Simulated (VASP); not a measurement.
# KAl3Pb2 in VASP: a series of runs, part 2 of 2

VASP 6.6.1. Earlier steps stand in the parts before.

### 3 Single point, PBE

This run uses another cell than the first one, of 29.31 Å³/atom.

File INCAR:

```
SYSTEM = KAl3Pb2
ALGO = Normal
EDIFF = 1E-6
ENCUT = 500
GGA = PE
GGA_COMPAT = .False.
ISIF = 2
ISMEAR = 0
LASPH = .True.
LCHARG = .False.
LREAL = .False.
LWAVE = .False.
NBANDS = 32
NELM = 120
PREC = Accurate
SIGMA = 0.2
```

File KPOINTS:

```
k-points
0
Gamma
  4 4 3
  0 0 0
```

File POSCAR:

```
KAl3Pb2
1.0
    5.6465540338     -0.0000000031      0.0000000000
   -2.8232770143      4.8900592387      0.0000000000
    0.0000000000      0.0000000000      6.3682042704
K Al Pb
1 3 2
Direct
    0.0000000000      0.0000000000      0.0000000000
    0.3333333333      0.6666666667      0.0000000000
    0.6666666667      0.3333333333      0.0000000000
    0.0000000000      0.0000000000      0.5000000000
    0.3333333333      0.6666666667      0.5000000000
    0.6666666667      0.3333333333      0.5000000000
```

Potentials or basis: VASP PAW PBE potentials, release 64 (K_sv, Al, Pb_d).

Run with:

```sh
$ cat potpaw_PBE.64/K_sv/POTCAR potpaw_PBE.64/Al/POTCAR potpaw_PBE.64/Pb_d/POTCAR > POTCAR
$ mpirun -np 1 vasp_std > vasp.out
```

OUTCAR:

```text
SYSTEM = KAl3Pb2
   EDIFF = 1E-6
   ENCUT = 500
   GGA = PE
   ISIF = 2
   ISMEAR = 0
   LASPH = .True.
   LREAL = .False.
   NELM = 120
   PREC = Accurate

 ion  position               nearest neighbor table
   1  0.000  0.000  0.000-   4 3.18   4 3.18   2 3.26   3 3.26   3 3.26   2 3.26   3 3.26   2 3.26

   2  0.333  0.667  0.000-   5 3.18   5 3.18   3 3.26   3 3.26   1 3.26   1 3.26   1 3.26   3 3.26

   3  0.667  0.333  0.000-   6 3.18   6 3.18   2 3.26   2 3.26   1 3.26   1 3.26   1 3.26   2 3.26

   4  0.000  0.000  0.500-   1 3.18   1 3.18   6 3.26   5 3.26   6 3.26   5 3.26   6 3.26   5 3.26

   5  0.333  0.667  0.500-   2 3.18   2 3.18   6 3.26   6 3.26   4 3.26   4 3.26   4 3.26   6 3.26

   6  0.667  0.333  0.500-   3 3.18   3 3.18   5 3.26   5 3.26   4 3.26   4 3.26   4 3.26   5 3.26

  LATTYP: Found a hexagonal cell.
 ALAT       =     5.6465540338
 C/A-ratio  =     1.1278036537

  Lattice vectors:

 A1 = (   5.6465540338,  -0.0000000031,   0.0000000000)
 A2 = (  -2.8232770143,   4.8900592387,   0.0000000000)
 A3 = (   0.0000000000,   0.0000000000,   6.3682042704)

Analysis of symmetry for initial positions (statically):
=====================================================================
 Subroutine PRICEL returns:
 Original cell was already a primitive cell.

 Routine SETGRP: Setting up the symmetry group for a
 hexagonal supercell.

 Subroutine GETGRP returns: Found 24 space group operations
 (whereof 24 operations were pure point group operations)
 out of a pool of 24 trial point group operations.

The static configuration has the point symmetry D_6h.

Analysis of symmetry for dynamics (positions and initial velocities):
=====================================================================
 Subroutine PRICEL returns:
 Original cell was already a primitive cell.

 Routine SETGRP: Setting up the symmetry group for a
 hexagonal supercell.

 Subroutine GETGRP returns: Found 24 space group operations
 (whereof 24 operations were pure point group operations)
 out of a pool of 24 trial point group operations.

The dynamic configuration has the point symmetry D_6h.

 Subroutine INISYM returns: Found 24 space group operations
 (whereof 24 operations are pure point group operations),
 and found     1 'primitive' translations

----------------------------------------------------------------------------------------

                                     Primitive cell

  volume of cell :     175.8388

  direct lattice vectors                    reciprocal lattice vectors
     5.646554034 -0.000000003  0.000000000     0.177099164  0.102248250  0.000000000
    -2.823277014  4.890059239  0.000000000     0.000000000  0.204496500  0.000000000
     0.000000000  0.000000000  6.368204270     0.000000000  0.000000000  0.157030139

  length of vectors
     5.646554034  5.646554034  6.368204270     0.204496500  0.204496500  0.157030139

  position of ions in fractional coordinates (direct lattice)
     0.000000000  0.000000000  0.000000000
     0.333333333  0.666666667  0.000000000
     0.666666667  0.333333333  0.000000000
     0.000000000  0.000000000  0.500000000
     0.333333333  0.666666667  0.500000000
     0.666666667  0.333333333  0.500000000

[... 36 lines left out ...]
            Coordinates               Weight
  0.000000  0.000000  0.000000      1.000000
  0.250000  0.000000  0.000000      6.000000
  0.500000  0.000000  0.000000      3.000000
  0.250000  0.250000  0.000000      6.000000
  0.000000  0.000000  0.333333      2.000000
  0.250000  0.000000  0.333333     12.000000
  0.500000  0.000000  0.333333      6.000000
  0.250000  0.250000  0.333333     12.000000
   k-points           NKPTS =      8   k-points in BZ     NKDIM =      8   number of bands    NBANDS=     32
   number of dos      NEDOS =    301   number of ions     NIONS =      6
   total plane-waves  NPLWV =  84672
   dimension x,y,z NGX =    42 NGY =   42 NGZ =   48
   dimension x,y,z NGXF=    84 NGYF=   84 NGZF=   96
   ions per type =               1   3   2
   NGX,Y,Z   is equivalent  to a cutoff of  12.37, 12.37, 12.53 a.u.
   NGXF,Y,Z  is equivalent  to a cutoff of  24.73, 24.73, 25.06 a.u.
 SYSTEM =  KAl3Pb2
   PREC   = accura    normal or accurate (medium, high low for compatibility)
   ISTART =      0    job   : 0-new  1-cont  2-samecut
   ICHARG =      2    charge: 1-file 2-atom 10-const
   ISPIN  =      1    spin polarized calculation?
   LNONCOLLINEAR =      F non collinear calculations
   LSORBIT =      F    spin-orbit coupling
   LASPH  =      T    aspherical Exc in radial PAW
   ENCUT  =  500.0 eV  36.75 Ry    6.06 a.u.  10.29 10.29 11.61*2*pi/ulx,y,z
   NELM   =    120;   NELMIN=  2; NELMDL= -5     # of ELM steps
   EDIFF  = 0.1E-05   stopping-criterion for ELM
   LREAL  =      F    real-space projection
   EDIFFG = 0.1E-04   stopping-criterion for IOM
   NSW    =      0    number of steps for IOM
   IBRION =     -1    ionic relax: 0-MD 1-quasi-New 2-CG
   NFREE  =      0    steps in history (QN), initial steepest desc. (CG)
   ISIF   =      2    stress and relaxation
   ISYM   =      2    0-nonsym 1-usesym 2-fastsym
   POTIM  = 0.5000    time-step for ionic-motion
   TEBEG  =    0.0;   TEEND  =   0.0 temperature during run
   PSTRESS=    0.0 pullay stress
   NELECT =      46.0000    total number of electrons
   NUPDOWN=      -1.0000    fix difference up-down
   EMIN   =  10.00;   EMAX   =-10.00  energy-range for DOS
   EFERMI =   0.00;   METHOD = LEGACY
   ISMEAR =     0;   SIGMA  =   0.20  broadening in eV -4-tet -1-fermi 0-gaus
   EFERMI_NEDOS =   21; number of points for ismear=-14 and -15
   IALGO  =     38    algorithm
   IMIX   =      4    mixing-type and parameters
     AMIX     =   0.40;   BMIX     =  1.00
     AMIX_MAG =   1.60;   BMIX_MAG =  1.00
  volume/ion in A,a.u.               =      29.31       197.77
  Fermi-wavevector in a.u.,A,eV,Ry     =   1.047022  1.978585 14.915463  1.096256
  Thomas-Fermi vector in A             =   2.181885
   LORBIT       =      0    0 simple, 1 ext, 2 COOP (PROOUT), +10 PAW based schemes
   GGA     = PE    functional components
   LHFCALC =     F    Hartree Fock is set to
   AEXX    =    0.0000 exact exchange contribution
   IVDW    =     0    specifies the selected vdW correction
   LEPSILON=     F    determine dielectric tensor
   LRPA    =     F    only Hartree local field effects (RPA)
 non-spin polarized calculation
 Gauss-broadening in eV      SIGMA  =   0.20
  energy-cutoff  :      500.00
  volume of cell :      175.84
 maximum number of plane-waves:      4493
 NGX is ok and might be reduce to    42
   NGX = 21   NGY = 21   NGZ = 23

 number of electron      46.0000000 magnetization

 Free energy of the ion-electron system (eV)
  ---------------------------------------------------
  ext. energy  EPLUGINS =         0.00000000
  ---------------------------------------------------
  free energy    TOTEN  =       -16.57659184 eV

  energy without entropy =      -16.48957201  energy(sigma->0) =      -16.53308192

 E-fermi :   4.0969     XC(G=0):  -8.9198

 val. band max:        4.0640921608   @ k =   0.5000   0.0000   0.3333
 cond. band min:       4.1226216597   @ k =   0.2500   0.2500   0.0000
 fundamental gap:      0.0585294989
 Fermi energy:         4.0968858884

 k-point     1 :       0.0000    0.0000    0.0000
  band No.  band energies     occupation
      1     -26.4489      2.00000
      2     -12.4494      2.00000
      3     -12.3958      2.00000
      4     -12.3958      2.00000
      5     -12.3528      2.00000
      6     -12.3528      2.00000
[... 269 lines left out ...]
     31       8.5602      0.00000
     32       8.6557      0.00000

------------------------ aborting loop because EDIFF is reached ----------------------------------------

  FORCE on cell =-STRESS in cart. coord.  units (eV):
  Direction    XX          YY          ZZ          XY          YZ          ZX
  --------------------------------------------------------------------------------------
  -------------------------------------------------------------------------------------
  Total        0.6205143      0.6205143     -0.7492054     -0.0000000     -0.0000000      0.0000000
  in kB        5.6538952      5.6538952     -6.8264810     -0.0000000     -0.0000000      0.0000000
  external PRESSURE =       1.4937698 kB  Pullay stress =       0.0000000 kB

 VOLUME and BASIS-vectors are now :
 -----------------------------------------------------------------------------
  energy-cutoff  :      500.00
  volume of cell :      175.84
      direct lattice vectors                 reciprocal lattice vectors
     5.646554034 -0.000000003  0.000000000     0.177099164  0.102248250  0.000000000
    -2.823277014  4.890059239  0.000000000     0.000000000  0.204496500  0.000000000
     0.000000000  0.000000000  6.368204270     0.000000000  0.000000000  0.157030139

 POSITION                                       TOTAL-FORCE (eV/Angst)
 -----------------------------------------------------------------------------------
      0.00000      0.00000      0.00000         0.000000      0.000000     -0.000000
      0.00000      3.26004      0.00000         0.000000     -0.000000     -0.000000
      2.82328      1.63002      0.00000        -0.000000      0.000000      0.000000
      0.00000      0.00000      3.18410         0.000000      0.000000     -0.000000
      0.00000      3.26004      3.18410         0.000000      0.000000     -0.000000
      2.82328      1.63002      3.18410        -0.000000     -0.000000     -0.000000
 -----------------------------------------------------------------------------------
    total drift:                                0.000000      0.000000     -0.000000

  FREE ENERGIE OF THE ION-ELECTRON SYSTEM (eV)
  ---------------------------------------------------
  free  energy   TOTEN  =       -16.5765918422 eV

  energy  without entropy=      -16.4895720072  energy(sigma->0) =      -16.53308192
```

Wall time 1.8 min (1 thread of Intel Xeon 8481C, shared host); peak memory 0.29 GiB.

What came out:

```yaml
Free_energy: -16.5766 eV
Pressure: 0.1 GPa
Band_gap_on_the_k_mesh: zero (bands 23 and 24 overlap by 0.69 eV)
```

Caveat: spin-orbit coupling is left out, which moves the levels of the heavy elements.

### 4 Single point, PBE

This run uses another cell than the first one, of 42.61 Å³/atom.

File INCAR:

```
SYSTEM = KAl3Pb2
PREC = Accurate
ENCUT = 500
EDIFF = 1E-6
ISMEAR = 0
SIGMA = 0.2
LREAL = .False.
LASPH = .True.
NELM = 120
ALGO = Normal
ISIF = 2
LWAVE = .False.
LCHARG = .True.
GGA = PE
LELF = .True.
LVHAR = .True.
NBANDS = 32
GGA_COMPAT = .False.
```

File KPOINTS:

```
Automatic mesh
0
Gamma
  4 4 2
  0 0 0
```

File POSCAR:

```
KAl3Pb2
1.0
    5.3970072472      0.0000000036      0.0000000000
   -2.6985036267      4.6739453787      0.0000000000
    0.0000000000      0.0000000000     10.1345366325
K Al Pb
1 3 2
Direct
    0.0000000000      0.0000000000      0.0000000000
    0.5000000000      0.0000000000      0.5000000000
    0.0000000000      0.5000000000      0.5000000000
    0.5000000000      0.5000000000      0.5000000000
    0.0000000000      0.0000000000      0.3454654983
    0.0000000000      0.0000000000      0.6545345017
```

Run with:

```sh
$ cat potpaw_PBE.64/K_sv/POTCAR potpaw_PBE.64/Al/POTCAR potpaw_PBE.64/Pb_d/POTCAR > POTCAR
$ mpirun -np 1 vasp_std > vasp.out
```

It took 99 s on 1 thread of Intel Xeon 8481C, shared host; peak memory 0.37 GiB.

The run converged. Its results:

```
Free energy            : -17.7587 eV
Pressure               : 0.4 GPa
Largest force          : 0.008 eV/Å
Band gap on the k mesh : zero (bands 23 and 24 overlap by 1.31 eV)
```

Forces on the atoms (eV/Å):
```
K    0.000  0.000  0.000
Al   0.000  0.000  0.000
Al   0.000  0.000  0.000
Al   0.000  0.000  0.000
Pb   0.000  0.000 -0.008
Pb   0.000  0.000  0.008
```

Stress tensor (GPa, compression positive):
```
0.41 0.00 0.00
0.00 0.41 0.00
0.00 0.00 0.28
```

Levels at points of the mesh, in eV from the Fermi level:
| k point | band 21 | band 22 | band 23 | band 24 | band 25 | band 26 |
| --- | --- | --- | --- | --- | --- | --- |
| (0.00, 0.00, 0.00) | -1.95 | -1.53 | -1.53 | -0.08 | 0.47 | 0.55 |
| (0.50, 0.00, 0.00) | -2.38 | -0.28 | 0.38 | 0.89 | 1.43 | 1.84 |
| (0.00, 0.00, 0.50) | -1.53 | -1.53 | -1.51 | -0.75 | -0.02 | 0.59 |
| (0.50, 0.00, 0.50) | -2.15 | -0.27 | 0.56 | 0.61 | 0.94 | 1.45 |

Caveat: spin-orbit coupling is left out, which moves the levels of the heavy elements.

### 5 Summary

```tsv
cell	k mesh	gap on the mesh (eV)	pressure (GPa)
a = 6.216, b = 6.216, c = 4.960 Å, angles 90.0, 90.0, 120.0°, 6 atoms, atomic positions A	3 × 3 × 3	none	0.0
a = 5.647, b = 5.647, c = 6.368 Å, angles 90.0, 90.0, 120.0°, 6 atoms, atomic positions B	4 × 4 × 3	none	0.1
a = 5.397, b = 5.397, c = 10.135 Å, angles 90.0, 90.0, 120.0°, 6 atoms, atomic positions C	4 × 4 × 2	none	0.4
```

Alike in all rows: task single point; level PBE; potentials or basis VASP PAW PBE potentials, release 64 (K_sv, Al, Pb_d); no spin polarisation; cutoff (eV) 500; smearing gaussian 0.2 eV.

Caveats: some runs use coarse meshes; spin-orbit coupling is left out, which moves the levels of the heavy elements.

Absolute energies hang on the potentials; compare differences alone.

The gap in the log of VASP goes by the Fermi energy; the results here count the filled bands.